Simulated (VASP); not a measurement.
# BiTe (R3m) in VASP: single point with PBE

Aim: the single point of BiTe with PBE.

Program: VASP 6.6.1. These are calculated values, not measurements. Logs are shortened: lines on timing, memory, paths and dates and some standing lists are left out, and cuts for length are marked.

## 1. The cell of the first run

It takes space group R3m (No. 160, trigonal). The conventional cell has a = 4.845 Å, b = 4.845 Å, c = 9.952 Å, α = 90.00°, β = 90.00°, γ = 120.00°. Bi (site symmetry 3m) has 6 Te at 3.11 to 3.42 Å within 4.1 Å. Within 4.1 Å of Te (site symmetry 3m) lie 6 Bi at 3.11 to 3.42 Å.

## 2. Single point, PBE (atom 2 (Te) moved by (+0.000, -0.300) A along [1 1 0] and z)

INCAR reads:

```
PREC = Accurate
ENCUT = 500
EDIFF = 1E-6
ISMEAR = 0
SIGMA = 0.15
LREAL = F
LASPH = T
NELM = 120
ALGO = Normal
ISIF = 2
LWAVE = F
LCHARG = T
GGA = PE
LELF = T
LVHAR = T
NBANDS = 18
GGA_COMPAT = F
```

KPOINTS reads:

```
Automatic mesh
0
Gamma
  12 12 12
```

POSCAR reads:

```
BiTe
1.0
    2.4227077728      1.3987509848      3.3172919545
   -2.4227077728      1.3987509848      3.3172919545
    0.0000000000     -2.7975019696      3.3172919545
Bi Te
1 1
Direct
    0.5000000000      0.5000000000      0.5000000000
   -0.0301450705     -0.0301450705     -0.0301450705
```

Potentials or basis: VASP PAW PBE potentials, release 64 (Bi_d, Te).

Launch:

```bash
$ cat potpaw_PBE.64/Bi_d/POTCAR potpaw_PBE.64/Te/POTCAR > POTCAR
$ mpirun -np 1 vasp_std > vasp.out
```

OUTCAR:

```text
PREC = Accurate
   ENCUT = 500
   EDIFF = 1E-6
   ISMEAR = 0
   LREAL = F
   LASPH = T
   NELM = 120
   ISIF = 2
   GGA = PE

 ion  position               nearest neighbor table
   1  0.500  0.500  0.500-   2 3.11   2 3.11   2 3.11   2 3.42   2 3.42   2 3.42
   2  0.970  0.970  0.970-   1 3.11   1 3.11   1 3.11   1 3.42   1 3.42   1 3.42

  LATTYP: Found a trigonal (rhomboedric) cell.
 ALAT       =     4.3394058558
 COS(alpha) =     0.3765932224

  Lattice vectors:

 A1 = (   2.4227077728,   1.3987509848,   3.3172919545)
 A2 = (  -2.4227077728,   1.3987509848,   3.3172919545)
 A3 = (   0.0000000000,  -2.7975019696,   3.3172919545)

Analysis of symmetry for initial positions (statically):
=====================================================================
 Subroutine PRICEL returns:
 Original cell was already a primitive cell.

 Routine SETGRP: Setting up the symmetry group for a
 trigonal (rhombohedral) supercell.

 Subroutine GETGRP returns: Found  6 space group operations
 (whereof  6 operations were pure point group operations)
 out of a pool of 12 trial point group operations.

The static configuration has the point symmetry C_3v.

Analysis of symmetry for dynamics (positions and initial velocities):
=====================================================================
 Subroutine PRICEL returns:
 Original cell was already a primitive cell.

 Routine SETGRP: Setting up the symmetry group for a
 trigonal (rhombohedral) supercell.

 Subroutine GETGRP returns: Found  6 space group operations
 (whereof  6 operations were pure point group operations)
 out of a pool of 12 trial point group operations.

The dynamic configuration has the point symmetry C_3v.

 Subroutine INISYM returns: Found  6 space group operations
 (whereof  6 operations are pure point group operations),
 and found     1 'primitive' translations

----------------------------------------------------------------------------------------

                                     Primitive cell

  volume of cell :      67.4491

  direct lattice vectors                    reciprocal lattice vectors
     2.422707773  1.398750985  3.317291954     0.206380648  0.119153923  0.100483568
    -2.422707773  1.398750985  3.317291954    -0.206380648  0.119153923  0.100483568
     0.000000000 -2.797501970  3.317291954     0.000000000 -0.238307845  0.100483568

  length of vectors
     4.339405856  4.339405856  4.339405856     0.258626326  0.258626326  0.258626326

  position of ions in fractional coordinates (direct lattice)
     0.500000000  0.500000000  0.500000000
     0.969854930  0.969854930  0.969854930

  ion indices of the primitive-cell ions
   primitive index   ion index
                 1           1
                 2           2

----------------------------------------------------------------------------------------

 KPOINTS: Automatic mesh

Automatic generation of k-mesh.
 Grid dimensions read from file:
 generate k-points for:   12   12   12

 Generating k-lattice:

  Cartesian coordinates                     Fractional coordinates (reciprocal lattice)
     0.017198387  0.009929494  0.008373631     0.083333333 -0.000000000  0.000000000
    -0.017198387  0.009929494  0.008373631    -0.000000000  0.083333333  0.000000000
     0.000000000 -0.019858987  0.008373631     0.000000000  0.000000000  0.083333333

  Length of vectors
     0.021552194  0.021552194  0.021552194

  Shift w.r.t. Gamma in fractional coordinates (k-lattice)
     0.000000000  0.000000000  0.000000000

 Subroutine IBZKPT returns following result:
 ===========================================

 Found    189 irreducible k-points:

 Following reciprocal coordinates:
            Coordinates               Weight
  0.000000  0.000000  0.000000      1.000000
  0.083333 -0.000000  0.000000      6.000000
  0.166667 -0.000000  0.000000      6.000000
  0.250000 -0.000000  0.000000      6.000000
  0.333333 -0.000000  0.000000      6.000000
  0.416667 -0.000000  0.000000      6.000000
[... 16 lines left out ...]
  0.500000  0.166667 -0.000000     12.000000
 -0.416667  0.166667 -0.000000     12.000000
 [... further k-points ...]
   k-points           NKPTS =    189   k-points in BZ     NKDIM =    189   number of bands    NBANDS=     18
   number of dos      NEDOS =    301   number of ions     NIONS =      2
   total plane-waves  NPLWV =  32768
   dimension x,y,z NGX =    32 NGY =   32 NGZ =   32
   dimension x,y,z NGXF=    64 NGYF=   64 NGZF=   64
   ions per type =               1   1
   NGX,Y,Z   is equivalent  to a cutoff of  12.26, 12.26, 12.26 a.u.
   NGXF,Y,Z  is equivalent  to a cutoff of  24.52, 24.52, 24.52 a.u.
 SYSTEM =  unknown system
   PREC   = accura    normal or accurate (medium, high low for compatibility)
   ISTART =      0    job   : 0-new  1-cont  2-samecut
   ICHARG =      2    charge: 1-file 2-atom 10-const
   ISPIN  =      1    spin polarized calculation?
   LNONCOLLINEAR =      F non collinear calculations
   LSORBIT =      F    spin-orbit coupling
   LASPH  =      T    aspherical Exc in radial PAW
   ENCUT  =  500.0 eV  36.75 Ry    6.06 a.u.   7.91  7.91  7.91*2*pi/ulx,y,z
   NELM   =    120;   NELMIN=  2; NELMDL= -5     # of ELM steps
   EDIFF  = 0.1E-05   stopping-criterion for ELM
   LREAL  =      F    real-space projection
[... 7 lines left out ...]
   TEBEG  =    0.0;   TEEND  =   0.0 temperature during run
   PSTRESS=    0.0 pullay stress
   NELECT =      21.0000    total number of electrons
   NUPDOWN=      -1.0000    fix difference up-down
   EMIN   =  10.00;   EMAX   =-10.00  energy-range for DOS
   EFERMI =   0.00;   METHOD = LEGACY
   ISMEAR =     0;   SIGMA  =   0.15  broadening in eV -4-tet -1-fermi 0-gaus
   EFERMI_NEDOS =   21; number of points for ismear=-14 and -15
   IALGO  =     38    algorithm
   IMIX   =      4    mixing-type and parameters
     AMIX     =   0.40;   BMIX     =  1.00
     AMIX_MAG =   1.60;   BMIX_MAG =  1.00
  volume/ion in A,a.u.               =      33.72       227.58
  Fermi-wavevector in a.u.,A,eV,Ry     =   1.109573  2.096789 16.750837  1.231152
  Thomas-Fermi vector in A             =   2.246114
   LORBIT       =      0    0 simple, 1 ext, 2 COOP (PROOUT), +10 PAW based schemes
   GGA     = PE    functional components
   LHFCALC =     F    Hartree Fock is set to
   AEXX    =    0.0000 exact exchange contribution
   IVDW    =     0    specifies the selected vdW correction
   LEPSILON=     F    determine dielectric tensor
   LRPA    =     F    only Hartree local field effects (RPA)
 non-spin polarized calculation
 Gauss-broadening in eV      SIGMA  =   0.15
  energy-cutoff  :      500.00
  volume of cell :       67.45
 maximum number of plane-waves:      1737
   NGX = 15   NGY = 15   NGZ = 15

 number of electron      20.9999996 magnetization

 Free energy of the ion-electron system (eV)
  ---------------------------------------------------
  ext. energy  EPLUGINS =         0.00000000
  ---------------------------------------------------
  free energy    TOTEN  =        -7.13028502 eV

  energy without entropy =       -7.11581597  energy(sigma->0) =       -7.12305049

 E-fermi :   6.7485     XC(G=0):  -9.4682

 val. band max:        6.7415007108   @ k =  -0.2500   0.0833  -0.0000
 cond. band min:       6.7801202575   @ k =  -0.3333   0.3333   0.2500
 fundamental gap:      0.0386195467
 Fermi energy:         6.7484543627

 k-point     1 :       0.0000    0.0000    0.0000
  band No.  band energies     occupation
      1     -16.5446      2.00000
      2     -16.5446      2.00000
      3     -16.5225      2.00000
      4     -16.5225      2.00000
      5     -16.5053      2.00000
      6      -6.8652      2.00000
[... 10 lines left out ...]
     17      13.3805      0.00000
     18      13.6205      0.00000

 k-point     2 :       0.0833   -0.0000    0.0000
  band No.  band energies     occupation
      1     -16.5446      2.00000
      2     -16.5445      2.00000
      3     -16.5228      2.00000
      4     -16.5219      2.00000
      5     -16.5051      2.00000
      6      -6.8059      2.00000
[... 10 lines left out ...]
     17      13.2795      0.00000
     18      13.8756      0.00000

 k-point     3 :       0.1667   -0.0000    0.0000
  band No.  band energies     occupation
      1     -16.5448      2.00000
      2     -16.5441      2.00000
      3     -16.5236      2.00000
      4     -16.5205      2.00000
      5     -16.5046      2.00000
      6      -6.6291      2.00000
[... 10 lines left out ...]
     17      14.1501      0.00000
     18      14.5734      0.00000

 k-point     4 :       0.2500   -0.0000    0.0000
  band No.  band energies     occupation
      1     -16.5451      2.00000
      2     -16.5437      2.00000
      3     -16.5247      2.00000
      4     -16.5187      2.00000
      5     -16.5037      2.00000
      6      -6.3385      2.00000
[... 10 lines left out ...]
     17      15.0759      0.00000
     18      15.6421      0.00000

 k-point     5 :       0.3333   -0.0000    0.0000
  band No.  band energies     occupation
      1     -16.5454      2.00000
      2     -16.5434      2.00000
      3     -16.5256      2.00000
      4     -16.5172      2.00000
      5     -16.5025      2.00000
      6      -5.9418      2.00000
[... 10 lines left out ...]
     17      15.4069      0.00000
     18      16.3064      0.00000

 k-point     6 :       0.4167   -0.0000    0.0000
  band No.  band energies     occupation
      1     -16.5457      2.00000
      2     -16.5433      2.00000
      3     -16.5262      2.00000
      4     -16.5162      2.00000
      5     -16.5014      2.00000
      6      -5.4593      2.00000
[... 307 lines left out ...]
 k-point    21 :       0.3333    0.1667    0.0000
  band No.  band energies     occupation
      1     -16.5473      2.00000
      2     -16.5430      2.00000
      3     -16.5245      2.00000
      4     -16.5152      2.00000
      5     -16.5032      2.00000
      6      -6.0079      2.00000
[... 10 lines left out ...]
     17      14.9184      0.00000
     18      15.6372      0.00000

 k-point    22 :       0.4167    0.1667    0.0000
  band No.  band energies     occupation
      1     -16.5474      2.00000
      2     -16.5432      2.00000
      3     -16.5250      2.00000
      4     -16.5145      2.00000
      5     -16.5020      2.00000
      6      -5.5993      2.00000
[... 10 lines left out ...]
     17      16.1360      0.00000
     18      16.3535      0.00000

 k-point    23 :       0.5000    0.1667   -0.0000
  band No.  band energies     occupation
      1     -16.5470      2.00000
      2     -16.5435      2.00000
      3     -16.5252      2.00000
      4     -16.5144      2.00000
      5     -16.5014      2.00000
      6      -5.1343      2.00000
[... 10 lines left out ...]
     17      16.4110      0.00000
     18      17.2347      0.00000

 k-point    24 :      -0.4167    0.1667   -0.0000
  band No.  band energies     occupation
      1     -16.5464      2.00000
      2     -16.5436      2.00000
      3     -16.5250      2.00000
      4     -16.5151      2.00000
      5     -16.5016      2.00000
      6      -4.9989      2.00000
[... 10 lines left out ...]
     17      15.7443      0.00000
     18      16.2997      0.00000

 [... further k-points ...]

------------------------ aborting loop because EDIFF is reached ----------------------------------------

  FORCE on cell =-STRESS in cart. coord.  units (eV):
  Direction    XX          YY          ZZ          XY          YZ          ZX
  --------------------------------------------------------------------------------------
  -------------------------------------------------------------------------------------
  Total        0.4545409      0.4545409      0.1653127      0.0000000     -0.0000000     -0.0000000
  in kB       10.7971011     10.7971011      3.9268152      0.0000000     -0.0000000     -0.0000000
  external PRESSURE =       8.5070058 kB  Pullay stress =       0.0000000 kB

 VOLUME and BASIS-vectors are now :
 -----------------------------------------------------------------------------
  energy-cutoff  :      500.00
  volume of cell :       67.45
      direct lattice vectors                 reciprocal lattice vectors
     2.422707773  1.398750985  3.317291954     0.206380648  0.119153923  0.100483568
    -2.422707773  1.398750985  3.317291954    -0.206380648  0.119153923  0.100483568
     0.000000000 -2.797501970  3.317291954     0.000000000 -0.238307845  0.100483568

 POSITION                                       TOTAL-FORCE (eV/Angst)
 -----------------------------------------------------------------------------------
      0.00000      0.00000      4.97594         0.000000      0.000000     -0.419197
      0.00000      0.00000      9.65188         0.000000      0.000000      0.419197
 -----------------------------------------------------------------------------------
    total drift:                               -0.000000     -0.000000     -0.000139

  FREE ENERGIE OF THE ION-ELECTRON SYSTEM (eV)
  ---------------------------------------------------
  free  energy   TOTEN  =        -7.1302850169 eV

  energy  without entropy=       -7.1158159671  energy(sigma->0) =       -7.12305049
```

Wall time 1.8 min (1 thread of Intel Xeon (Emerald Rapids), shared host); peak memory 0.34 GiB.

Results:

```yaml
Free_energy: -7.1303 eV
Pressure: 0.9 GPa
Largest_force: 0.419 eV/Å
Band_gap_on_the_k_mesh: zero (an odd number of electrons rules out a gap without spin polarisation)
```

Forces in eV/Å, atoms in the order of the input:
```
Bi   0.000  0.000 -0.419
Te   0.000  0.000  0.419
```

Caveat: the cell differs from its parent crystal (atom 2 (Te) moved by (+0.000, -0.300) A along [1 1 0] and z); spin-orbit coupling is left out, which moves the levels of the heavy elements; an odd number of electrons without spin polarisation forces a metal; a magnetic or distorted state may lie lower.

The gap in the log of VASP goes by the Fermi energy; the results here count the filled bands.